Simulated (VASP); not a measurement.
V: single point with LDA

V:

```
CELL_PARAMETERS angstrom
0.00000 1.95199 1.95199
1.95199 0.00000 1.95199
1.95199 1.95199 0.00000
ATOMIC_POSITIONS crystal
V 0.87500 0.87500 0.87500
V 0.12500 0.12500 0.12500
```

This isn't the form of V at room conditions, which is bcc.

```json
{
 "Program": "VASP 6.6.1",
 "Task": "single point",
 "Functional": "LDA",
 "Potentials or basis": "VASP PAW LDA potentials, release 64 (V_sv)",
 "Cutoff": "500 eV",
 "k mesh": "13 × 13 × 13",
 "Occupations": "fermi-dirac, width 0.05 eV",
 "Spin": "collinear spin, zero start",
 "Starting moments": "[0.0, 0.0] μB",
 "Dipole correction": "no",
 "Further INCAR settings": "ALGO = Normal; EDIFF = 1e-06; NBANDS = 24"
}
```

```json
{"Pressure": "467.0 GPa", "Band gap on the k mesh": "zero (filled and empty bands overlap)", "Net moment": "0.00 μB per cell"}
```

Levels at points of the mesh, in eV from the Fermi level:
Spin up:
```csv
k point,band 9,band 10,band 11,band 12,band 13,band 14,band 15,band 16,band 17,band 18
"(0.00, 0.00, 0.00)",-7.71,-5.98,-5.98,-1.82,-1.82,-1.82,3.76,3.76,3.76,8.62
```
Spin down:
```tsv
k point	band 9	band 10	band 11	band 12	band 13	band 14	band 15	band 16	band 17	band 18
(0.00, 0.00, 0.00)	-7.71	-5.98	-5.98	-1.82	-1.82	-1.82	3.76	3.76	3.76	8.62
```

Wall time 87 s on 1 thread of Intel Xeon 8259CL, on a shared host, peak memory 0.15 GiB.

Caveat: atoms lie so close that the PAW spheres overlap strongly, which falsifies energies and pressures; the cell stands under pressure; no moment was typed at the start, so none could form.
